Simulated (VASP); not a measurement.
# SnAs (Fm-3m) in VASP: a series of runs

SnAs is run at these levels: LDA; tasks: relaxation of cell and atoms, single point.

Program: VASP 6.6.1. These are calculated values, not measurements. Logs are shortened: lines on timing, memory, paths and dates and some standing lists are left out, and cuts for length are marked.

## Step 1: The cell of the first run

It takes space group Fm-3m (No. 225, cubic). The conventional cell has a = 5.681 Å, b = 5.681 Å, c = 5.681 Å, α = 90.00°, β = 90.00°, γ = 90.00°. Sn (site symmetry m-3m) has 6 As at 2.84 Å within 3.7 Å. Within 3.7 Å of As (site symmetry m-3m) lie 6 Sn at 2.84 Å.

## Step 2: Relaxation of cell and atoms, LDA

INCAR reads:

```
SYSTEM = SnAs
PREC = Accurate
ENCUT = 500
EDIFF = 1E-7
ISMEAR = 0
SIGMA = 0.1
LREAL = .False.
LASPH = .True.
NELM = 120
ALGO = Normal
ISIF = 3
LWAVE = .False.
LCHARG = .False.
GGA = CA
IBRION = 2
NSW = 100
EDIFFG = -0.002
GGA_COMPAT = .False.
NELMIN = 4
```

KPOINTS reads:

```
regular mesh
0
Gamma
  12 12 12
  0 0 0
```

POSCAR reads:

```
SnAs
1.0
    0.0000000000      2.8405000000      2.8405000000
    2.8405000000      0.0000000000      2.8405000000
    2.8405000000      2.8405000000      0.0000000000
Sn As
1 1
Direct
    0.0000000000      0.0000000000      0.0000000000
    0.5000000000      0.5000000000      0.5000000000
```

Potentials or basis: VASP PAW LDA potentials, release 64 (Sn_d, As).

Run with:

```console
$ cat potpaw_LDA.64/Sn_d/POTCAR potpaw_LDA.64/As/POTCAR > POTCAR
$ mpirun -np 1 vasp_std > vasp.out
```

OUTCAR:

```text
SYSTEM = SnAs
   PREC = Accurate
   ENCUT = 500
   EDIFF = 1E-7
   ISMEAR = 0
   LREAL = .False.
   LASPH = .True.
   NELM = 120
   ISIF = 3
   GGA = CA
   IBRION = 2
   NSW = 100
   EDIFFG = -0.002
   NELMIN = 4

 ion  position               nearest neighbor table
   1  0.000  0.000  0.000-   2 2.84   2 2.84   2 2.84   2 2.84   2 2.84   2 2.84
   2  0.500  0.500  0.500-   1 2.84   1 2.84   1 2.84   1 2.84   1 2.84   1 2.84

  LATTYP: Found a face centered cubic cell.
 ALAT       =     5.6810000000

  Lattice vectors:

 A1 = (   0.0000000000,   2.8405000000,   2.8405000000)
 A2 = (   2.8405000000,   0.0000000000,   2.8405000000)
 A3 = (   2.8405000000,   2.8405000000,   0.0000000000)

Analysis of symmetry for initial positions (statically):
=====================================================================
 Subroutine PRICEL returns:
 Original cell was already a primitive cell.

 Routine SETGRP: Setting up the symmetry group for a
 face centered cubic supercell.

 Subroutine GETGRP returns: Found 48 space group operations
 (whereof 48 operations were pure point group operations)
 out of a pool of 48 trial point group operations.

The static configuration has the point symmetry O_h .

Analysis of symmetry for dynamics (positions and initial velocities):
=====================================================================
 Subroutine PRICEL returns:
 Original cell was already a primitive cell.

 Routine SETGRP: Setting up the symmetry group for a
 face centered cubic supercell.

 Subroutine GETGRP returns: Found 48 space group operations
 (whereof 48 operations were pure point group operations)
 out of a pool of 48 trial point group operations.

The dynamic configuration has the point symmetry O_h .

 Subroutine INISYM returns: Found 48 space group operations
 (whereof 48 operations are pure point group operations),
 and found     1 'primitive' translations

----------------------------------------------------------------------------------------

                                     Primitive cell

  volume of cell :      45.8368

  direct lattice vectors                    reciprocal lattice vectors
     0.000000000  2.840500000  2.840500000    -0.176025348  0.176025348  0.176025348
     2.840500000  0.000000000  2.840500000     0.176025348 -0.176025348  0.176025348
     2.840500000  2.840500000  0.000000000     0.176025348  0.176025348 -0.176025348

  length of vectors
     4.017073624  4.017073624  4.017073624     0.304884846  0.304884846  0.304884846

  position of ions in fractional coordinates (direct lattice)
     0.000000000  0.000000000  0.000000000
     0.500000000  0.500000000  0.500000000

  ion indices of the primitive-cell ions
   primitive index   ion index
                 1           1
                 2           2

----------------------------------------------------------------------------------------

 KPOINTS: regular mesh

Automatic generation of k-mesh.
 Grid dimensions read from file:
 generate k-points for:   12   12   12

 Generating k-lattice:

  Cartesian coordinates                     Fractional coordinates (reciprocal lattice)
    -0.014668779  0.014668779  0.014668779     0.083333333  0.000000000  0.000000000
     0.014668779 -0.014668779  0.014668779     0.000000000  0.083333333  0.000000000
     0.014668779  0.014668779 -0.014668779     0.000000000  0.000000000  0.083333333

  Length of vectors
     0.025407070  0.025407070  0.025407070

  Shift w.r.t. Gamma in fractional coordinates (k-lattice)
     0.000000000  0.000000000  0.000000000

 Subroutine IBZKPT returns following result:
 ===========================================

 Found     72 irreducible k-points:

 Following reciprocal coordinates:
            Coordinates               Weight
  0.000000  0.000000  0.000000      1.000000
  0.083333  0.000000  0.000000      8.000000
  0.166667  0.000000  0.000000      8.000000
  0.250000  0.000000  0.000000      8.000000
  0.333333  0.000000  0.000000      8.000000
  0.416667  0.000000  0.000000      8.000000
[... 16 lines left out ...]
  0.500000  0.166667  0.000000     24.000000
 -0.416667  0.166667  0.000000     24.000000
 [... further k-points ...]
   k-points           NKPTS =     72   k-points in BZ     NKDIM =     72   number of bands    NBANDS=     13
   number of dos      NEDOS =    301   number of ions     NIONS =      2
   total plane-waves  NPLWV =  27000
   dimension x,y,z NGX =    30 NGY =   30 NGZ =   30
   dimension x,y,z NGXF=    60 NGYF=   60 NGZF=   60
   ions per type =               1   1
   NGX,Y,Z   is equivalent  to a cutoff of  12.42, 12.42, 12.42 a.u.
   NGXF,Y,Z  is equivalent  to a cutoff of  24.83, 24.83, 24.83 a.u.
 SYSTEM =  SnAs
   PREC   = accura    normal or accurate (medium, high low for compatibility)
   ISTART =      0    job   : 0-new  1-cont  2-samecut
   ICHARG =      2    charge: 1-file 2-atom 10-const
   ISPIN  =      1    spin polarized calculation?
   LNONCOLLINEAR =      F non collinear calculations
   LSORBIT =      F    spin-orbit coupling
   LASPH  =      T    aspherical Exc in radial PAW
   ENCUT  =  500.0 eV  36.75 Ry    6.06 a.u.   7.32  7.32  7.32*2*pi/ulx,y,z
   NELM   =    120;   NELMIN=  4; NELMDL= -5     # of ELM steps
   EDIFF  = 0.1E-06   stopping-criterion for ELM
   LREAL  =      F    real-space projection
   EDIFFG = -.2E-02   stopping-criterion for IOM
   NSW    =    100    number of steps for IOM
   IBRION =      2    ionic relax: 0-MD 1-quasi-New 2-CG
   NFREE  =      1    steps in history (QN), initial steepest desc. (CG)
   ISIF   =      3    stress and relaxation
   ISYM   =      2    0-nonsym 1-usesym 2-fastsym
   POTIM  = 0.5000    time-step for ionic-motion
   TEBEG  =    0.0;   TEEND  =   0.0 temperature during run
   PSTRESS=    0.0 pullay stress
   NELECT =      19.0000    total number of electrons
   NUPDOWN=      -1.0000    fix difference up-down
   EMIN   =  10.00;   EMAX   =-10.00  energy-range for DOS
   EFERMI =   0.00;   METHOD = LEGACY
   ISMEAR =     0;   SIGMA  =   0.10  broadening in eV -4-tet -1-fermi 0-gaus
   EFERMI_NEDOS =   21; number of points for ismear=-14 and -15
   IALGO  =     38    algorithm
   IMIX   =      4    mixing-type and parameters
     AMIX     =   0.40;   BMIX     =  1.00
     AMIX_MAG =   1.60;   BMIX_MAG =  1.00
  volume/ion in A,a.u.               =      22.92       154.66
  Fermi-wavevector in a.u.,A,eV,Ry     =   1.220641  2.306677 20.272193  1.489964
  Thomas-Fermi vector in A             =   2.355851
   LORBIT       =      0    0 simple, 1 ext, 2 COOP (PROOUT), +10 PAW based schemes
   GGA     = CA    functional components
   LHFCALC =     F    Hartree Fock is set to
   AEXX    =    0.0000 exact exchange contribution
   IVDW    =     0    specifies the selected vdW correction
   LEPSILON=     F    determine dielectric tensor
   LRPA    =     F    only Hartree local field effects (RPA)
 conjugate gradient relaxation of ions
 non-spin polarized calculation
 Gauss-broadening in eV      SIGMA  =   0.10
  energy-cutoff  :      500.00
  volume of cell :       45.84
 maximum number of plane-waves:      1211
 NGX is ok and might be reduce to    30

--------------------------------------- Ionic step        1  -------------------------------------------

 number of electron      18.9999997 magnetization

 Free energy of the ion-electron system (eV)
  ---------------------------------------------------
  ext. energy  EPLUGINS =         0.00000000
  ---------------------------------------------------
  free energy    TOTEN  =       -10.07200820 eV

  energy without entropy =      -10.07009195  energy(sigma->0) =      -10.07105007

------------------------ aborting loop because EDIFF is reached ----------------------------------------

  FORCE on cell =-STRESS in cart. coord.  units (eV):
  Direction    XX          YY          ZZ          XY          YZ          ZX
  --------------------------------------------------------------------------------------
  -------------------------------------------------------------------------------------
  Total       -0.0942313     -0.0942313     -0.0942313      0.0000000      0.0000000     -0.0000000
  in kB       -3.2937553     -3.2937553     -3.2937553      0.0000000      0.0000000     -0.0000000
  external PRESSURE =      -3.2937553 kB  Pullay stress =       0.0000000 kB

 VOLUME and BASIS-vectors are now :
 -----------------------------------------------------------------------------
  energy-cutoff  :      500.00
  volume of cell :       45.84
      direct lattice vectors                 reciprocal lattice vectors
     0.000000000  2.840500000  2.840500000    -0.176025348  0.176025348  0.176025348
     2.840500000  0.000000000  2.840500000     0.176025348 -0.176025348  0.176025348
     2.840500000  2.840500000  0.000000000     0.176025348  0.176025348 -0.176025348
[... 37 lines left out ...]
 POSITION                                       TOTAL-FORCE (eV/Angst)
 -----------------------------------------------------------------------------------
      0.00000      0.00000      0.00000        -0.000000     -0.000000      0.000000
      2.83404      2.83404      2.83404         0.000000      0.000000     -0.000000
 -----------------------------------------------------------------------------------
    total drift:                               -0.000000      0.000000      0.000000

  FREE ENERGIE OF THE ION-ELECTRON SYSTEM (eV)
  ---------------------------------------------------
  free  energy   TOTEN  =       -10.0721034200 eV

  energy  without entropy=      -10.0701990085  energy(sigma->0) =      -10.07115121

--------------------------------------- Ionic step        3  -------------------------------------------

 number of electron      18.9999999 magnetization

 Free energy of the ion-electron system (eV)
  ---------------------------------------------------
  ext. energy  EPLUGINS =         0.00000000
  ---------------------------------------------------
  free energy    TOTEN  =       -10.07218918 eV

  energy without entropy =      -10.07028127  energy(sigma->0) =      -10.07123523

 E-fermi :   7.2687     XC(G=0): -10.6568

 val. band max:        7.2294936290   @ k =  -0.4167   0.2500   0.0833
 cond. band min:       7.3595623613   @ k =   0.2500   0.1667   0.0000
 fundamental gap:      0.1300687323
 Fermi energy:         7.2686788256

 k-point     1 :       0.0000    0.0000    0.0000
  band No.  band energies     occupation
      1     -14.2593      2.00000
      2     -14.2593      2.00000
      3     -14.2446      2.00000
      4     -14.2446      2.00000
      5     -14.2446      2.00000
      6      -6.1686      2.00000
      7       4.6294      2.00000
      8       6.1032      2.00000
      9       6.1032      2.00000
     10       6.1032      2.00000
     11      12.7507      0.00000
     12      12.7507      0.00000
     13      12.7507      0.00000

 k-point     2 :       0.0833    0.0000    0.0000
  band No.  band energies     occupation
      1     -14.2600      2.00000
      2     -14.2600      2.00000
      3     -14.2443      2.00000
      4     -14.2433      2.00000
      5     -14.2433      2.00000
      6      -6.0829      2.00000
      7       3.8568      2.00000
      8       6.1130      2.00000
      9       6.1130      2.00000
     10       6.7085      2.00000
     11      12.1955      0.00000
[... 339 lines left out ...]
 k-point    24 :      -0.4167    0.1667    0.0000
  band No.  band energies     occupation
      1     -14.2818      2.00000
      2     -14.2699      2.00000
      3     -14.2373      2.00000
      4     -14.2240      2.00000
      5     -14.2192      2.00000
      6      -3.8145      2.00000
      7      -1.0852      2.00000
      8       4.1238      2.00000
      9       5.7977      2.00000
     10       7.0313      1.99921
     11       9.7643      0.00000
     12      10.1270      0.00000
     13      12.5961      0.00000

 [... further k-points ...]

------------------------ aborting loop because EDIFF is reached ----------------------------------------

  FORCE on cell =-STRESS in cart. coord.  units (eV):
  Direction    XX          YY          ZZ          XY          YZ          ZX
  --------------------------------------------------------------------------------------
  -------------------------------------------------------------------------------------
  Total       -0.0010716     -0.0010716     -0.0010716      0.0000000      0.0000000     -0.0000000
  in kB       -0.0376067     -0.0376067     -0.0376067      0.0000000      0.0000000     -0.0000000
  external PRESSURE =      -0.0376067 kB  Pullay stress =       0.0000000 kB

 VOLUME and BASIS-vectors are now :
 -----------------------------------------------------------------------------
  energy-cutoff  :      500.00
  volume of cell :       45.66
      direct lattice vectors                 reciprocal lattice vectors
     0.000000000  2.836750867  2.836750867    -0.176257988  0.176257988  0.176257988
     2.836750867  0.000000000  2.836750867     0.176257988 -0.176257988  0.176257988
     2.836750867  2.836750867 -0.000000000     0.176257988  0.176257988 -0.176257988

 POSITION                                       TOTAL-FORCE (eV/Angst)
 -----------------------------------------------------------------------------------
      0.00000      0.00000      0.00000         0.000000      0.000000      0.000000
      2.83675      2.83675      2.83675        -0.000000     -0.000000     -0.000000
 -----------------------------------------------------------------------------------
    total drift:                               -0.000000      0.000000      0.000000

  FREE ENERGIE OF THE ION-ELECTRON SYSTEM (eV)
  ---------------------------------------------------
  free  energy   TOTEN  =       -10.0721891786 eV

  energy  without entropy=      -10.0702812739  energy(sigma->0) =      -10.07123523

 reached required accuracy - stopping structural energy minimisation
```

Run time: 64 s. Hardware: 1 thread of Intel Xeon (Emerald Rapids), shared host; peak memory 0.19 GiB.

Results:

| Property | Result |
| --- | --- |
| Free energy | -10.0722 eV |
| Relaxed volume | 22.83 Å³/atom |
| Relaxed cell | a = 4.012 Å, b = 4.012 Å, c = 4.012 Å, α = 60.00°, β = 60.00°, γ = 60.00° |
| Space group after relaxing (to 0.1 Å) | Fm-3m (No. 225) |
| Energy gained by relaxing | 0.1 meV/atom |
| Ionic steps | 3 |
| Pressure after relaxing | 0.0 GPa |
| Band gap on the k mesh | zero (an odd number of electrons rules out a gap without spin polarisation) |

Step by step:
| step | energy change (eV) | largest force (eV/Å) | pressure (GPa) | volume (Å³) |
| --- | --- | --- | --- | --- |
| 1 | 0.0000 | 0.0000 | -0.33 | 45.84 |
| 2 | -0.0001 | 0.0000 | 0.21 | 45.52 |
| 3 | -0.0002 | 0.0000 | 0.00 | 45.66 |

Final structure:
```cif
data_structure
_symmetry_space_group_name_H-M 'P 1'
_symmetry_Int_Tables_number 1
_cell_length_a 4.0118
_cell_length_b 4.0118
_cell_length_c 4.0118
_cell_angle_alpha 60.000
_cell_angle_beta 60.000
_cell_angle_gamma 60.000
_cell_volume 45.66
loop_
_atom_site_label
_atom_site_type_symbol
_atom_site_fract_x
_atom_site_fract_y
_atom_site_fract_z
_atom_site_occupancy
Sn1 Sn 0.00000 0.00000 0.00000 1
As1 As 0.50000 0.50000 0.50000 1
```

Caveat: spin-orbit coupling is left out, which moves the levels of the heavy elements; an odd number of electrons without spin polarisation forces a metal; a magnetic or distorted state may lie lower. Zero-point motion and thermal expansion aren't in these numbers.

## Step 3: Single point, LDA

This run uses another cell than the first one, of 22.77 Å³/atom.

INCAR reads:

```
SYSTEM = SnAs
ALGO = Normal
EDIFF = 1E-6
ENCUT = 500
GGA_COMPAT = .False.
ISIF = 2
ISMEAR = 0
LASPH = .True.
LCHARG = .False.
LREAL = .False.
LWAVE = .False.
NBANDS = 16
NELM = 120
PREC = Accurate
SIGMA = 0.1
```

KPOINTS reads:

```
k-points
0
Gamma
  12 12 12
  0 0 0
```

POSCAR reads:

```
SnAs
1.0
    0.0000000000      2.8344365182      2.8344365182
    2.8344365182      0.0000000000      2.8344365182
    2.8344365182      2.8344365182      0.0000000000
Sn As
1 1
Direct
    0.0000000000      0.0000000000      0.0000000000
    0.5000000000      0.5000000000      0.5000000000
```

Potentials or basis: VASP PAW LDA potentials, release 64 (Sn_d, As).

Run with:

```console
$ cat potpaw_LDA.64/Sn_d/POTCAR potpaw_LDA.64/As/POTCAR > POTCAR
$ mpirun -np 1 vasp_std > vasp.out
```

It took 27 s on 1 thread of Intel Xeon 8481C, shared host; peak memory 0.18 GiB.

It converged, with:

* Free energy: -10.0721 eV
* Pressure: 0.2 GPa
* Band gap on the k mesh: zero (an odd number of electrons rules out a gap without spin polarisation)

Levels at points of the mesh, in eV from the Fermi level:
```tsv
k point	band 6	band 7	band 8	band 9	band 10	band 11	band 12	band 13	band 14	band 15
(0.00, 0.00, 0.00)	-13.46	-2.62	-1.17	-1.17	-1.17	5.49	5.49	5.49	6.04	6.04
(0.50, 0.00, 0.00)	-11.28	-8.72	-0.66	-0.66	0.82	1.29	1.29	2.44	9.92	11.04
(0.50, 0.50, 0.00)	-10.69	-6.04	-5.65	-3.45	-3.45	2.66	7.62	7.62	9.18	11.85
```

Caveat: spin-orbit coupling is left out, which moves the levels of the heavy elements; an odd number of electrons without spin polarisation forces a metal; a magnetic or distorted state may lie lower.

The gap in the log of VASP goes by the Fermi energy; the results here count the filled bands.